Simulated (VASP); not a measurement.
# DyO2 (P6/mmm) in VASP: further runs

Runs on DyO2. Level: PBE. Tasks: single point, relaxation of cell and atoms.

All numbers are computed with VASP 6.6.1; they aren't measurements. Logs are shortened: lines on timing, memory, paths and dates and some standing lists are left out, and cuts for length are marked.

**1. The cell of the first run**

Symmetry: P6/mmm, No. 191, hexagonal system. Conventional cell: a = 3.669 Å, b = 3.669 Å, c = 2.980 Å, α = 90.00°, β = 90.00°, γ = 120.00°. Dy (site symmetry 6/mmm) has 12 O at 2.59 Å and 2 Dy at 2.98 Å within 3.4 Å. O (site symmetry -6m2) has 3 O at 2.12 Å and 6 Dy at 2.59 Å within 2.8 Å.

The cell was built from a structure type or drawn by symmetry, and may not be a known phase.

**2. Single point, PBE**

Contents of INCAR:

```
PREC = Accurate ; ENCUT = 600
EDIFF = 1E-6 ; ISMEAR = 0
SIGMA = 0.1 ; LREAL = False
LASPH = True ; NELM = 200
ALGO = Normal ; ISIF = 2
LWAVE = False ; LCHARG = False
GGA = PE ; NBANDS = 18
GGA_COMPAT = False ; LMAXMIX = 6
```

Contents of KPOINTS:

```
Automatic mesh
0
Gamma
  12 12 16
```

Contents of POSCAR:

```
DyO2
1.0
    3.6692381254      0.0000000000      0.0000000000
   -1.8346190627      3.1776534291      0.0000000000
    0.0000000000      0.0000000000      2.9801069117
Dy O
1 2
Direct
    0.0000000000      0.0000000000      0.0000000000
    0.3333333333      0.6666666667      0.5000000000
    0.6666666667      0.3333333333      0.5000000000
```

Potentials or basis: VASP PAW PBE potentials, release 64 (Dy_3, O), 4f in core.

Launch:

```bash
cat potpaw_PBE.64/Dy_3/POTCAR potpaw_PBE.64/O/POTCAR > POTCAR
mpirun -np 1 vasp_std > vasp.out
```

OUTCAR:

```text
PREC = Accurate
   ENCUT = 600
   EDIFF = 1E-6
   ISMEAR = 0
   LREAL = False
   LASPH = True
   NELM = 200
   ISIF = 2
   GGA = PE

 ion  position               nearest neighbor table
   1  0.000  0.000  0.000-   2 2.59   3 2.59   2 2.59   3 2.59   2 2.59   2 2.59   3 2.59   3 2.59
                             3 2.59   3 2.59   2 2.59   2 2.59
   2  0.333  0.667  0.500-   1 2.59   1 2.59   1 2.59   1 2.59   1 2.59   1 2.59
   3  0.667  0.333  0.500-   1 2.59   1 2.59   1 2.59   1 2.59   1 2.59   1 2.59

  LATTYP: Found a hexagonal cell.
 ALAT       =     3.6692381254
 C/A-ratio  =     0.8121868382

  Lattice vectors:

 A1 = (   3.6692381254,   0.0000000000,   0.0000000000)
 A2 = (  -1.8346190627,   3.1776534291,   0.0000000000)
 A3 = (   0.0000000000,   0.0000000000,   2.9801069117)

Analysis of symmetry for initial positions (statically):
=====================================================================
 Subroutine PRICEL returns:
 Original cell was already a primitive cell.

 Routine SETGRP: Setting up the symmetry group for a
 hexagonal supercell.

 Subroutine GETGRP returns: Found 24 space group operations
 (whereof 24 operations were pure point group operations)
 out of a pool of 24 trial point group operations.

The static configuration has the point symmetry D_6h.

Analysis of symmetry for dynamics (positions and initial velocities):
=====================================================================
 Subroutine PRICEL returns:
 Original cell was already a primitive cell.

 Routine SETGRP: Setting up the symmetry group for a
 hexagonal supercell.

 Subroutine GETGRP returns: Found 24 space group operations
 (whereof 24 operations were pure point group operations)
 out of a pool of 24 trial point group operations.

The dynamic configuration has the point symmetry D_6h.

 Subroutine INISYM returns: Found 24 space group operations
 (whereof 24 operations are pure point group operations),
 and found     1 'primitive' translations

----------------------------------------------------------------------------------------

                                     Primitive cell

  volume of cell :      34.7468

  direct lattice vectors                    reciprocal lattice vectors
     3.669238125  0.000000000  0.000000000     0.272536141  0.157348815  0.000000000
    -1.834619063  3.177653429  0.000000000     0.000000000  0.314697629  0.000000000
     0.000000000  0.000000000  2.980106912     0.000000000  0.000000000  0.335558431

  length of vectors
     3.669238125  3.669238125  2.980106912     0.314697629  0.314697629  0.335558431

  position of ions in fractional coordinates (direct lattice)
     0.000000000  0.000000000  0.000000000
     0.333333333  0.666666667  0.500000000
     0.666666667  0.333333333  0.500000000

  ion indices of the primitive-cell ions
   primitive index   ion index
                 1           1
                 2           2
                 3           3

----------------------------------------------------------------------------------------

 KPOINTS: Automatic mesh

Automatic generation of k-mesh.
 Grid dimensions read from file:
 generate k-points for:   12   12   16

 Generating k-lattice:

  Cartesian coordinates                     Fractional coordinates (reciprocal lattice)
     0.022711345  0.013112401  0.000000000     0.083333333 -0.000000000  0.000000000
     0.000000000  0.026224802  0.000000000     0.000000000  0.083333333  0.000000000
     0.000000000  0.000000000  0.020972402     0.000000000  0.000000000  0.062500000

  Length of vectors
     0.026224802  0.026224802  0.020972402

  Shift w.r.t. Gamma in fractional coordinates (k-lattice)
     0.000000000  0.000000000  0.000000000

 Subroutine IBZKPT returns following result:
 ===========================================

 Found    171 irreducible k-points:

 Following reciprocal coordinates:
            Coordinates               Weight
  0.000000  0.000000  0.000000      1.000000
  0.083333 -0.000000  0.000000      6.000000
  0.166667 -0.000000  0.000000      6.000000
  0.250000 -0.000000  0.000000      6.000000
  0.333333 -0.000000  0.000000      6.000000
  0.416667 -0.000000  0.000000      6.000000
[... 16 lines left out ...]
  0.250000 -0.000000  0.062500     12.000000
  0.333333 -0.000000  0.062500     12.000000
 [... further k-points ...]
   k-points           NKPTS =    171   k-points in BZ     NKDIM =    171   number of bands    NBANDS=     18
   number of dos      NEDOS =    301   number of ions     NIONS =      3
   total plane-waves  NPLWV =  21600
   dimension x,y,z NGX =    30 NGY =   30 NGZ =   24
   dimension x,y,z NGXF=    60 NGYF=   60 NGZF=   48
   ions per type =               1   2
   NGX,Y,Z   is equivalent  to a cutoff of  13.59, 13.59, 13.39 a.u.
   NGXF,Y,Z  is equivalent  to a cutoff of  27.18, 27.18, 26.78 a.u.
 SYSTEM =  unknown system
   PREC   = accura    normal or accurate (medium, high low for compatibility)
   ISTART =      0    job   : 0-new  1-cont  2-samecut
   ICHARG =      2    charge: 1-file 2-atom 10-const
   ISPIN  =      1    spin polarized calculation?
   LNONCOLLINEAR =      F non collinear calculations
   LSORBIT =      F    spin-orbit coupling
   LASPH  =      T    aspherical Exc in radial PAW
   ENCUT  =  600.0 eV  44.10 Ry    6.64 a.u.   7.33  7.33  5.95*2*pi/ulx,y,z
   NELM   =    200;   NELMIN=  2; NELMDL= -5     # of ELM steps
   EDIFF  = 0.1E-05   stopping-criterion for ELM
   LREAL  =      F    real-space projection
   EDIFFG = 0.1E-04   stopping-criterion for IOM
   NSW    =      0    number of steps for IOM
   IBRION =     -1    ionic relax: 0-MD 1-quasi-New 2-CG
   NFREE  =      0    steps in history (QN), initial steepest desc. (CG)
   ISIF   =      2    stress and relaxation
   ISYM   =      2    0-nonsym 1-usesym 2-fastsym
   POTIM  = 0.5000    time-step for ionic-motion
   TEBEG  =    0.0;   TEEND  =   0.0 temperature during run
   PSTRESS=    0.0 pullay stress
   NELECT =      21.0000    total number of electrons
   NUPDOWN=      -1.0000    fix difference up-down
   EMIN   =  10.00;   EMAX   =-10.00  energy-range for DOS
   EFERMI =   0.00;   METHOD = LEGACY
   ISMEAR =     0;   SIGMA  =   0.10  broadening in eV -4-tet -1-fermi 0-gaus
   EFERMI_NEDOS =   21; number of points for ismear=-14 and -15
   IALGO  =     38    algorithm
   IMIX   =      4    mixing-type and parameters
     AMIX     =   0.40;   BMIX     =  1.00
     AMIX_MAG =   1.60;   BMIX_MAG =  1.00
  volume/ion in A,a.u.               =      11.58        78.16
  Fermi-wavevector in a.u.,A,eV,Ry     =   1.384129  2.615624 26.066212  1.915813
  Thomas-Fermi vector in A             =   2.508662
   LORBIT       =      0    0 simple, 1 ext, 2 COOP (PROOUT), +10 PAW based schemes
   GGA     = PE    functional components
   LHFCALC =     F    Hartree Fock is set to
   AEXX    =    0.0000 exact exchange contribution
   IVDW    =     0    specifies the selected vdW correction
   LEPSILON=     F    determine dielectric tensor
   LRPA    =     F    only Hartree local field effects (RPA)
 non-spin polarized calculation
 Gauss-broadening in eV      SIGMA  =   0.10
  energy-cutoff  :      600.00
  volume of cell :       34.75
 maximum number of plane-waves:      1182
 NGX is ok and might be reduce to    30
   NGX = 15   NGY = 15   NGZ = 11

 number of electron      20.9999992 magnetization

 Free energy of the ion-electron system (eV)
  ---------------------------------------------------
  ext. energy  EPLUGINS =         0.00000000
  ---------------------------------------------------
  free energy    TOTEN  =       -20.14704089 eV

  energy without entropy =      -20.14223664  energy(sigma->0) =      -20.14463876

 E-fermi :   4.9477     XC(G=0): -11.9129

 val. band max:        4.9340469965   @ k =   0.5000  -0.0000   0.1875
 cond. band min:       4.9689918383   @ k =   0.2500   0.1667   0.0000
 fundamental gap:      0.0349448418
 Fermi energy:         4.9477259059

 k-point     1 :       0.0000    0.0000    0.0000
  band No.  band energies     occupation
      1     -17.9659      2.00000
      2     -17.9659      2.00000
      3     -17.6143      2.00000
      4     -14.7073      2.00000
      5     -10.6498      2.00000
      6      -0.5071      2.00000
[... 10 lines left out ...]
     17      11.5876      0.00000
     18      20.4656      0.00000

 k-point     2 :       0.0833   -0.0000    0.0000
  band No.  band energies     occupation
      1     -18.0380      2.00000
      2     -17.9738      2.00000
      3     -17.6106      2.00000
      4     -14.5881      2.00000
      5     -10.7449      2.00000
      6      -0.4826      2.00000
[... 10 lines left out ...]
     17      11.6463      0.00000
     18      20.7301      0.00000

 k-point     3 :       0.1667   -0.0000    0.0000
  band No.  band energies     occupation
      1     -18.2159      2.00000
      2     -17.9950      2.00000
      3     -17.6006      2.00000
      4     -14.2733      2.00000
      5     -10.9996      2.00000
      6      -0.4183      2.00000
[... 10 lines left out ...]
     17      11.8257      0.00000
     18      20.8316      0.00000

 k-point     4 :       0.2500   -0.0000    0.0000
  band No.  band energies     occupation
      1     -18.4260      2.00000
      2     -18.0238      2.00000
      3     -17.5870      2.00000
      4     -13.8489      2.00000
      5     -11.3473      2.00000
      6      -0.3366      2.00000
[... 375 lines left out ...]
      4     -14.2260      2.00000
      5     -10.9890      2.00000
      6      -0.4041      2.00000
[... 10 lines left out ...]
     17      11.8190      0.00000
     18      20.9987      0.00000

 k-point    23 :       0.2500   -0.0000    0.0625
  band No.  band energies     occupation
      1     -18.4139      2.00000
      2     -18.0155      2.00000
      3     -17.6655      2.00000
      4     -13.8212      2.00000
      5     -11.3369      2.00000
      6      -0.3393      2.00000
[... 10 lines left out ...]
     17      12.1115      0.00000
     18      20.0955      0.00000

 k-point    24 :       0.3333   -0.0000    0.0625
  band No.  band energies     occupation
      1     -18.5929      2.00000
      2     -18.0439      2.00000
      3     -17.6473      2.00000
      4     -13.3809      2.00000
      5     -11.7184      2.00000
      6      -0.2825      2.00000
[... 10 lines left out ...]
     17      12.4851      0.00000
     18      18.2998      0.00000

 [... further k-points ...]
[... 5 lines left out ...]
  --------------------------------------------------------------------------------------
  -------------------------------------------------------------------------------------
  Total       -0.1299435     -0.1299435     -0.0687717      0.0000000      0.0000000      0.0000000
  in kB       -5.9917098     -5.9917098     -3.1710707      0.0000000      0.0000000      0.0000000
  external PRESSURE =      -5.0514968 kB  Pullay stress =       0.0000000 kB

 VOLUME and BASIS-vectors are now :
 -----------------------------------------------------------------------------
  energy-cutoff  :      600.00
  volume of cell :       34.75
      direct lattice vectors                 reciprocal lattice vectors
     3.669238125  0.000000000  0.000000000     0.272536141  0.157348815  0.000000000
    -1.834619063  3.177653429  0.000000000     0.000000000  0.314697629  0.000000000
     0.000000000  0.000000000  2.980106912     0.000000000  0.000000000  0.335558431

 POSITION                                       TOTAL-FORCE (eV/Angst)
 -----------------------------------------------------------------------------------
      0.00000      0.00000      0.00000        -0.000000     -0.000000      0.000000
     -0.00000      2.11844      1.49005         0.000000      0.000000      0.000000
      1.83462      1.05922      1.49005        -0.000000      0.000000      0.000000
 -----------------------------------------------------------------------------------
    total drift:                                0.000000      0.000000      0.000000

  FREE ENERGIE OF THE ION-ELECTRON SYSTEM (eV)
  ---------------------------------------------------
  free  energy   TOTEN  =       -20.1470408867 eV

  energy  without entropy=      -20.1422366415  energy(sigma->0) =      -20.14463876
```

It took 54 s on 1 thread of Intel Xeon 6975P-C (Granite Rapids), shared host; peak memory 0.25 GiB.

What came out:

| Property | Result |
| --- | --- |
| Free energy | -20.1470 eV |
| Pressure | -0.5 GPa |
| Band gap on the k mesh | zero (an odd number of electrons rules out a gap without spin polarisation) |

Caveat: spin-orbit coupling is left out, which moves the levels of the heavy elements; the 4f electrons are frozen in the core, so they carry no moment and show no levels; an odd number of electrons without spin polarisation forces a metal; a magnetic or distorted state may lie lower; the run has no spin polarisation. Spin polarisation is off, so any magnetic state and its effect on volume and gap are missing.

**3. Relaxation of cell and atoms, PBE**

Contents of INCAR:

```
PREC     = Accurate       # precision mode
ENCUT    = 600            # plane-wave cutoff, eV
EDIFF    = 1E-7           # SCF threshold, eV
ISMEAR   = 0              # smearing method
SIGMA    = 0.1            # smearing width, eV
LREAL    = False          # projectors in reciprocal space
LASPH    = True           # aspherical terms in the spheres
NELM     = 200            # most SCF steps
ALGO     = Normal         # electronic algorithm
ISIF     = 3              # what is computed and relaxed
LWAVE    = False          # write WAVECAR
LCHARG   = False          # write CHGCAR
GGA      = PE             # functional
IBRION   = 2              # ionic algorithm
NSW      = 100            # ionic steps
EDIFFG   = -0.01          # ionic threshold
GGA_COMPAT= False        
NELMIN   = 4            
LMAXMIX  = 6              # l up to which the mixer works
```

Contents of KPOINTS:

```
regular mesh
0
Gamma
  12 12 16
```

Contents of POSCAR:

```
DyO2
1.0
    3.6690805724      0.0000000000      0.0000000000
   -1.8345402862      3.1775169842      0.0000000000
    0.0000000000      0.0000000000      2.9824625982
Dy O
1 2
Direct
    0.0000000000      0.0000000000      0.0000000000
    0.3333333333      0.6666666667      0.5000000000
    0.6666666667      0.3333333333      0.5000000000
```

Potentials or basis: VASP PAW PBE potentials, release 64 (Dy_3, O), 4f in core.

Launch:

```bash
cat potpaw_PBE.64/Dy_3/POTCAR potpaw_PBE.64/O/POTCAR > POTCAR
mpirun -np 1 vasp_std > vasp.out
```

It took 90 s on 1 thread of Intel Xeon 6975P-C (Granite Rapids), shared host; peak memory 0.25 GiB.

Results (log left out):

```yaml
Free_energy: -20.1473 eV
Relaxed_volume: 11.55 Å³/atom
Relaxed_cell: a = 3.665 Å, b = 3.665 Å, c = 2.978 Å, α = 90.00°, β = 90.00°, γ = 120.00°
Space_group_after_relaxing_to_0.1_Å: P6/mmm (No. 191)
Energy_gained_by_relaxing: 0.1 meV/atom
Ionic_steps: 3
Pressure_after_relaxing: 0.0 GPa
Band_gap_on_the_k_mesh: zero (an odd number of electrons rules out a gap without spin polarisation)
```

Stress tensor (GPa, compression positive):
```
 0.04  0.00  0.00
 0.00  0.04  0.00
 0.00  0.00 -0.10
```

The path:
```tsv
step	energy change (eV)	largest force (eV/Å)	pressure (GPa)	volume (Å³)
1	0.0000	0.0000	-0.59	34.77
2	-0.0002	0.0000	0.36	34.56
3	-0.0003	0.0000	-0.01	34.64
```

Final structure:
```
Dy O
1.0
     3.66453    0.00000    0.00000
    -1.83226    3.17358    0.00000
     0.00000    0.00000    2.97826
Dy O
1 2
Direct
  0.00000 0.00000 0.00000
  0.33333 0.66667 0.50000
  0.66667 0.33333 0.50000
```

Levels at points of the mesh, in eV from the Fermi level:
```csv
k point,band 9,band 10,band 11,band 12,band 13,band 14
"(0.00, 0.00, 0.00)",-0.73,-0.72,-0.72,-0.35,4.03,5.82
"(0.50, 0.00, 0.00)",-1.65,-0.78,-0.19,1.00,3.97,6.15
"(0.00, 0.00, 0.50)",-2.50,-2.50,-2.18,3.10,3.10,6.28
"(0.50, 0.00, 0.50)",-3.47,-1.10,0.44,5.05,5.82,6.08
```

Caveat: spin-orbit coupling is left out, which moves the levels of the heavy elements; the 4f electrons are frozen in the core, so they carry no moment and show no levels; an odd number of electrons without spin polarisation forces a metal; a magnetic or distorted state may lie lower; the run has no spin polarisation. Spin polarisation is off, so any magnetic state and its effect on volume and gap are missing.
